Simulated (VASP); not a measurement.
Here is a VASP 6.6.1 calculation.

Contents of INCAR:

```
  PREC = Accurate
  ENCUT = 520
  EDIFF = 1E-7
  ISMEAR = 0
  SIGMA = 0.01
  LREAL = F
  LASPH = T
  NELM = 80
  ALGO = Normal
  ISIF = 2
  LWAVE = F
  LCHARG = F
  GGA = PE
  NBANDS = 66
```

The input KPOINTS:

```
regular mesh
0
Gamma
  6 6 2
```

POSCAR

```
Zn2CdSe3
1.0
    4.1477634676      0.0000000000      0.0000000000
   -2.0738817338      3.5920685318      0.0000000000
    0.0000000000      0.0000000000     20.5842392712
Zn Cd Se
4 2 6
Direct
    0.0000000000      0.0000000000      0.1553837303
    0.0000000000      0.0000000000      0.8371996088
    0.6666666667      0.3333333333      0.6779530579
    0.6666666667      0.3333333333      0.9964924754
    0.0000000000      0.0000000000      0.5098299898
    0.6666666667      0.3333333333      0.3280145685
    0.0000000000      0.0000000000      0.2758062516
    0.0000000000      0.0000000000      0.6395564183
    0.0000000000      0.0000000000      0.9580740488
    0.6666666667      0.3333333333      0.1173609537
    0.6666666667      0.3333333333      0.4572095121
    0.6666666667      0.3333333333      0.7988413852
```

Potentials or basis: VASP PAW PBE potentials, release 64 (Zn, Cd, Se).

Launch:

```bash
$ cat potpaw_PBE.64/Zn/POTCAR potpaw_PBE.64/Cd/POTCAR potpaw_PBE.64/Se/POTCAR > POTCAR
$ mpirun -np 1 vasp_std > vasp.out
```

(1) Predict the pressure.

(2) What does it give for the band gap on the k mesh?

## Answers

(1) 0.2 GPa.

(2) 0.67 eV.

Caveat: semilocal functionals underestimate gaps, and a narrow one can read as zero.

Run time: the PBE single point behind this (12 atoms in its input) took 9.1 min (wall time) on one MPI rank of Intel Xeon Platinum 8375C (Ice Lake). The host was shared with other jobs.
